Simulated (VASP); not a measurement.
# Ni (Fm-3m) in VASP: single point with PBE

Aim: the single point of Ni with PBE.

Everything below comes from runs of VASP 6.6.1. Logs are shortened: lines on timing, memory, paths and dates and some standing lists are left out, and cuts for length are marked.

**1. The cell of the first run**

It takes space group Fm-3m (No. 225, cubic). The conventional cell has a = 3.603 Å, b = 3.603 Å, c = 3.603 Å, α = 90.00°, β = 90.00°, γ = 90.00°. Within 3.4 Å of Ni (site symmetry m-3m) lie 12 Ni at 2.55 Å.

**2. Single point, PBE, collinear spin, ferromagnetic start**

INCAR reads:

```
SYSTEM = Ni
ALGO     = Normal         ! electronic algorithm
EDIFF    = 1E-6           ! SCF threshold, eV
ENCUT    = 600            ! plane-wave cutoff, eV
GGA      = PE             ! functional
GGA_COMPAT= .FALSE.      
ISIF     = 2              ! what is computed and relaxed
ISMEAR   = -1             ! smearing method
ISPIN    = 2              ! spin polarisation
LASPH    = .TRUE.         ! aspherical terms in the spheres
LCHARG   = .FALSE.        ! write CHGCAR
LMAXMIX  = 4              ! l up to which the mixer works
LORBIT   = 11             ! projections on sites
LREAL    = .FALSE.        ! projectors in reciprocal space
LWAVE    = .FALSE.        ! write WAVECAR
MAGMOM   = 2              ! initial moments
NBANDS   = 15             ! bands
NELM     = 200            ! most SCF steps
PREC     = Accurate       ! precision mode
SIGMA    = 0.15           ! smearing width, eV
```

KPOINTS reads:

```
k-points
0
G
  12 12 12
  0 0 0
```

POSCAR reads:

```
Ni
1.0
    0.0000000000      1.8015000000      1.8015000000
    1.8015000000      0.0000000000      1.8015000000
    1.8015000000      1.8015000000      0.0000000000
Ni
1
Direct
    0.0000000000      0.0000000000      0.0000000000
```

Potentials or basis: VASP PAW PBE potentials, release 64 (Ni).

Launch:

```console
cat potpaw_PBE.64/Ni/POTCAR > POTCAR
mpirun -np 1 vasp_std > vasp.out
```

OUTCAR:

```text
SYSTEM = Ni
   EDIFF = 1E-6
   ENCUT = 600
   GGA = PE
   ISIF = 2
   ISMEAR = -1
   ISPIN = 2
   LASPH = .TRUE.
   LORBIT = 11
   LREAL = .FALSE.
   NELM = 200
   PREC = Accurate

 ion  position               nearest neighbor table
   1  0.000  0.000  0.000-

  LATTYP: Found a face centered cubic cell.
 ALAT       =     3.6030000000

  Lattice vectors:

 A1 = (   0.0000000000,   1.8015000000,   1.8015000000)
 A2 = (   1.8015000000,   0.0000000000,   1.8015000000)
 A3 = (   1.8015000000,   1.8015000000,   0.0000000000)

Analysis of symmetry for initial positions (statically):
=====================================================================
 Subroutine PRICEL returns:
 Original cell was already a primitive cell.

 Routine SETGRP: Setting up the symmetry group for a
 face centered cubic supercell.

 Subroutine GETGRP returns: Found 48 space group operations
 (whereof 48 operations were pure point group operations)
 out of a pool of 48 trial point group operations.

The static configuration has the point symmetry O_h .

Analysis of symmetry for dynamics (positions and initial velocities):
=====================================================================
 Subroutine PRICEL returns:
 Original cell was already a primitive cell.

 Routine SETGRP: Setting up the symmetry group for a
 face centered cubic supercell.

 Subroutine GETGRP returns: Found 48 space group operations
 (whereof 48 operations were pure point group operations)
 out of a pool of 48 trial point group operations.

The dynamic configuration has the point symmetry O_h .

Analysis of structural, dynamic, and magnetic symmetry:
=====================================================================
 Subroutine PRICEL returns:
 Original cell was already a primitive cell.

 Routine SETGRP: Setting up the symmetry group for a
 face centered cubic supercell.

 Subroutine GETGRP returns: Found 48 space group operations
 (whereof 48 operations were pure point group operations)
 out of a pool of 48 trial point group operations.

The overall configuration has the point symmetry O_h .

 Subroutine INISYM returns: Found 48 space group operations
 (whereof 48 operations are pure point group operations),
 and found     1 'primitive' translations

----------------------------------------------------------------------------------------

                                     Primitive cell

  volume of cell :      11.6932

  direct lattice vectors                    reciprocal lattice vectors
     0.000000000  1.801500000  1.801500000    -0.277546489  0.277546489  0.277546489
     1.801500000  0.000000000  1.801500000     0.277546489 -0.277546489  0.277546489
     1.801500000  1.801500000  0.000000000     0.277546489  0.277546489 -0.277546489

  length of vectors
     2.547705733  2.547705733  2.547705733     0.480724620  0.480724620  0.480724620

  position of ions in fractional coordinates (direct lattice)
     0.000000000  0.000000000  0.000000000

  ion indices of the primitive-cell ions
   primitive index   ion index
                 1           1

----------------------------------------------------------------------------------------

 KPOINTS: k-points

Automatic generation of k-mesh.
 Grid dimensions read from file:
 generate k-points for:   12   12   12

 Generating k-lattice:

  Cartesian coordinates                     Fractional coordinates (reciprocal lattice)
    -0.023128874  0.023128874  0.023128874     0.083333333  0.000000000  0.000000000
     0.023128874 -0.023128874  0.023128874     0.000000000  0.083333333  0.000000000
     0.023128874  0.023128874 -0.023128874     0.000000000  0.000000000  0.083333333

  Length of vectors
     0.040060385  0.040060385  0.040060385

  Shift w.r.t. Gamma in fractional coordinates (k-lattice)
     0.000000000  0.000000000  0.000000000

 Subroutine IBZKPT returns following result:
 ===========================================

 Found     72 irreducible k-points:

 Following reciprocal coordinates:
            Coordinates               Weight
  0.000000  0.000000  0.000000      1.000000
  0.083333  0.000000  0.000000      8.000000
  0.166667  0.000000  0.000000      8.000000
  0.250000  0.000000  0.000000      8.000000
  0.333333  0.000000  0.000000      8.000000
  0.416667  0.000000  0.000000      8.000000
[... 16 lines left out ...]
  0.500000  0.166667  0.000000     24.000000
 -0.416667  0.166667  0.000000     24.000000
 [... further k-points ...]
   k-points           NKPTS =     72   k-points in BZ     NKDIM =     72   number of bands    NBANDS=     15
   number of dos      NEDOS =    301   number of ions     NIONS =      1
   total plane-waves  NPLWV =   8000
   dimension x,y,z NGX =    20 NGY =   20 NGZ =   20
   dimension x,y,z NGXF=    40 NGYF=   40 NGZF=   40
   ions per type =               1
   NGX,Y,Z   is equivalent  to a cutoff of  13.05, 13.05, 13.05 a.u.
   NGXF,Y,Z  is equivalent  to a cutoff of  26.10, 26.10, 26.10 a.u.
 SYSTEM =  Ni
   PREC   = accura    normal or accurate (medium, high low for compatibility)
   ISTART =      0    job   : 0-new  1-cont  2-samecut
   ICHARG =      2    charge: 1-file 2-atom 10-const
   ISPIN  =      2    spin polarized calculation?
   LNONCOLLINEAR =      F non collinear calculations
   LSORBIT =      F    spin-orbit coupling
   LASPH  =      T    aspherical Exc in radial PAW
   ENCUT  =  600.0 eV  44.10 Ry    6.64 a.u.   5.09  5.09  5.09*2*pi/ulx,y,z
   NELM   =    200;   NELMIN=  2; NELMDL= -5     # of ELM steps
   EDIFF  = 0.1E-05   stopping-criterion for ELM
   LREAL  =      F    real-space projection
   EDIFFG = 0.1E-04   stopping-criterion for IOM
   NSW    =      0    number of steps for IOM
   IBRION =     -1    ionic relax: 0-MD 1-quasi-New 2-CG
   NFREE  =      0    steps in history (QN), initial steepest desc. (CG)
   ISIF   =      2    stress and relaxation
   ISYM   =      2    0-nonsym 1-usesym 2-fastsym
   POTIM  = 0.5000    time-step for ionic-motion
   TEBEG  =    0.0;   TEEND  =   0.0 temperature during run
   PSTRESS=    0.0 pullay stress
   NELECT =      10.0000    total number of electrons
   NUPDOWN=      -1.0000    fix difference up-down
   EMIN   =  10.00;   EMAX   =-10.00  energy-range for DOS
   EFERMI =   0.00;   METHOD = LEGACY
   ISMEAR =    -1;   SIGMA  =   0.15  broadening in eV -4-tet -1-fermi 0-gaus
   EFERMI_NEDOS =   21; number of points for ismear=-14 and -15
   IALGO  =     38    algorithm
   IMIX   =      4    mixing-type and parameters
     AMIX     =   0.40;   BMIX     =  1.00
     AMIX_MAG =   1.60;   BMIX_MAG =  1.00
  volume/ion in A,a.u.               =      11.69        78.91
  Fermi-wavevector in a.u.,A,eV,Ry     =   1.553927  2.936496 32.853833  2.414689
  Thomas-Fermi vector in A             =   2.658087
   LORBIT       =     11    0 simple, 1 ext, 2 COOP (PROOUT), +10 PAW based schemes
   GGA     = PE    functional components
   LHFCALC =     F    Hartree Fock is set to
   AEXX    =    0.0000 exact exchange contribution
   IVDW    =     0    specifies the selected vdW correction
   LEPSILON=     F    determine dielectric tensor
   LRPA    =     F    only Hartree local field effects (RPA)
 spin polarized calculation
  energy-cutoff  :      600.00
  volume of cell :       11.69
 maximum number of plane-waves:       399
   NGX = 11   NGY = 11   NGZ = 11

 number of electron      10.0000000 magnetization       2.0000000

 number of electron       9.9999989 magnetization       0.6167979

 Free energy of the ion-electron system (eV)
  ---------------------------------------------------
  ext. energy  EPLUGINS =         0.00000000
  ---------------------------------------------------
  free energy    TOTEN  =        -5.50351930 eV

  energy without entropy =       -5.37714320  energy(sigma->0) =       -5.44033125

 E-fermi :   8.3815     XC(G=0): -12.8357

 val. band max:        8.3701417347   @ k =  -0.1667   0.1667   0.0000
 cond. band min:       8.3915811407   @ k =   0.5000   0.1667   0.0833
 fundamental gap:      0.0214394060
 Fermi energy:         8.3814645572

 spin component 1

 k-point     1 :       0.0000    0.0000    0.0000
  band No.  band energies     occupation
      1      -0.1280      1.00000
      2       6.1610      1.00000
      3       6.1610      1.00000
      4       6.1610      1.00000
      5       7.1884      0.99965
      6       7.1884      0.99965
      7      31.5003      0.00000
      8      34.7971      0.00000
      9      34.7971      0.00000
     10      34.7971      0.00000
     11      37.5476      0.00000
     12      37.5476      0.00000
     13      37.5476      0.00000
     14      40.6480      0.00000
     15      46.1890      0.00000
[... 397 lines left out ...]
 k-point    24 :      -0.4167    0.1667    0.0000
  band No.  band energies     occupation
      1       4.4647      1.00000
      2       5.8116      1.00000
      3       6.3562      1.00000
      4       6.5016      1.00000
      5       7.6708      0.99132
      6      10.4633      0.00000
      7      14.0852      0.00000
      8      24.3618      0.00000
      9      28.8641      0.00000
     10      30.1994      0.00000
     11      38.9130      0.00000
     12      39.4827      0.00000
     13      45.9172      0.00000
     14      48.6056      0.00000
     15      49.6869      0.00000

 [... further k-points ...]

 spin component 2

 k-point     1 :       0.0000    0.0000    0.0000
  band No.  band energies     occupation
      1      -0.1613      1.00000
      2       6.8737      0.99996
      3       6.8737      0.99996
      4       6.8737      0.99996
      5       7.8005      0.97963
      6       7.8005      0.97963
      7      31.3339      0.00000
      8      34.7995      0.00000
      9      34.7995      0.00000
     10      34.7995      0.00000
     11      37.6350      0.00000
     12      37.6350      0.00000
     13      37.6350      0.00000
     14      40.5142      0.00000
     15      46.3472      0.00000
[... 397 lines left out ...]
 k-point    24 :      -0.4167    0.1667    0.0000
  band No.  band energies     occupation
      1       4.9063      1.00000
      2       6.2890      1.00000
      3       6.8758      0.99996
      4       7.1210      0.99978
      5       8.4129      0.44786
      6      10.7579      0.00000
      7      14.4114      0.00000
      8      24.4318      0.00000
      9      28.9382      0.00000
     10      30.1933      0.00000
     11      38.9518      0.00000
     12      39.4552      0.00000
     13      45.9942      0.00000
     14      48.6881      0.00000
     15      49.7632      0.00000

 [... further k-points ...]

------------------------ aborting loop because EDIFF is reached ----------------------------------------

  FORCE on cell =-STRESS in cart. coord.  units (eV):
  Direction    XX          YY          ZZ          XY          YZ          ZX
  --------------------------------------------------------------------------------------
  -------------------------------------------------------------------------------------
  Total       -0.7969860     -0.7969860     -0.7969860      0.0000000      0.0000000     -0.0000000
  in kB     -109.2014633   -109.2014633   -109.2014633      0.0000000      0.0000000     -0.0000000
  external PRESSURE =    -109.2014633 kB  Pullay stress =       0.0000000 kB

 VOLUME and BASIS-vectors are now :
 -----------------------------------------------------------------------------
  energy-cutoff  :      600.00
  volume of cell :       11.69
      direct lattice vectors                 reciprocal lattice vectors
     0.000000000  1.801500000  1.801500000    -0.277546489  0.277546489  0.277546489
     1.801500000  0.000000000  1.801500000     0.277546489 -0.277546489  0.277546489
     1.801500000  1.801500000  0.000000000     0.277546489  0.277546489 -0.277546489

 POSITION                                       TOTAL-FORCE (eV/Angst)
 -----------------------------------------------------------------------------------
      0.00000      0.00000      0.00000        -0.000000     -0.000000     -0.000000
 -----------------------------------------------------------------------------------
    total drift:                                0.000000      0.000000      0.000000

  FREE ENERGIE OF THE ION-ELECTRON SYSTEM (eV)
  ---------------------------------------------------
  free  energy   TOTEN  =        -5.5035193032 eV

  energy  without entropy=       -5.3771432017  energy(sigma->0) =       -5.44033125

 total charge

# of ion       s       p       d       tot
------------------------------------------
    1        0.469   0.437   8.285   9.191

 magnetization (x)

# of ion       s       p       d       tot
------------------------------------------
    1       -0.006  -0.022   0.660   0.633
```

Run time: 18 s. Hardware: 1 thread of Intel Xeon 8481C, shared host; peak memory 0.14 GiB.

Results:

| Item | Value |
| --- | --- |
| Free energy | -5.5035 eV |
| Pressure | -10.9 GPa |
| Net moment | 0.62 μB per cell |
| Site moments | Ni +0.63 μB |
| Valence electrons inside the program's atomic spheres | Ni 9.19 |

Caveat: the cell stands under tension.
